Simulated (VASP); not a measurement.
Input of a VASP 6.6.1 run:

File INCAR:

```
PREC = Accurate
ENCUT = 520
EDIFF = 1E-6
ISMEAR = 0
SIGMA = 0.15
LREAL = F
LASPH = T
NELM = 60
ALGO = Fast
ISIF = 2
LWAVE = F
LCHARG = T
GGA = PS
LELF = T
LVHAR = T
NBANDS = 31
```

Contents of KPOINTS:

```
regular mesh
0
Gamma
  14 14 14
```

Contents of POSCAR:

```
SiW3
1.0
   -2.4483355223      2.4483355223      2.6416251688
    2.4483355223     -2.4483355223      2.6416251688
    2.4483355223      2.4483355223     -2.6416251688
Si W
1 3
Direct
    0.0000000000      0.0000000000      0.0000000000
    0.5000000000      0.5000000000      0.0000000000
    0.5000000000      0.0000000000      0.5000000000
    0.0000000000      0.5000000000      0.5000000000
```

Potentials or basis: VASP PAW PBE potentials, release 64 (Si, W_sv).

Run with:

```sh
$ cat potpaw_PBE.64/Si/POTCAR potpaw_PBE.64/W_sv/POTCAR > POTCAR
$ mpirun -np 1 vasp_std > vasp.out
```

(1) Estimate the band gap on the k mesh.

(2) Estimate the pressure.

## Answers

(1) zero (bands 23 and 24 overlap by 1.92 eV).

(2) 22.4 GPa.

Caveat: the cell differs from its parent crystal (strain -0.050 along x and y, +0.025 along z); the stress differs along the axes, from -1 to 34 GPa; the PAW data sets were made with another functional, which shifts forces and pressure a little; spin-orbit coupling is left out, which moves the levels of the heavy elements.

Time and hardware: the PBEsol single point behind this (4 atoms in its input) took 3.5 min of wall time on one MPI rank of Intel Xeon Platinum 8488C (Sapphire Rapids). The host was shared with other jobs, which can slow a run.
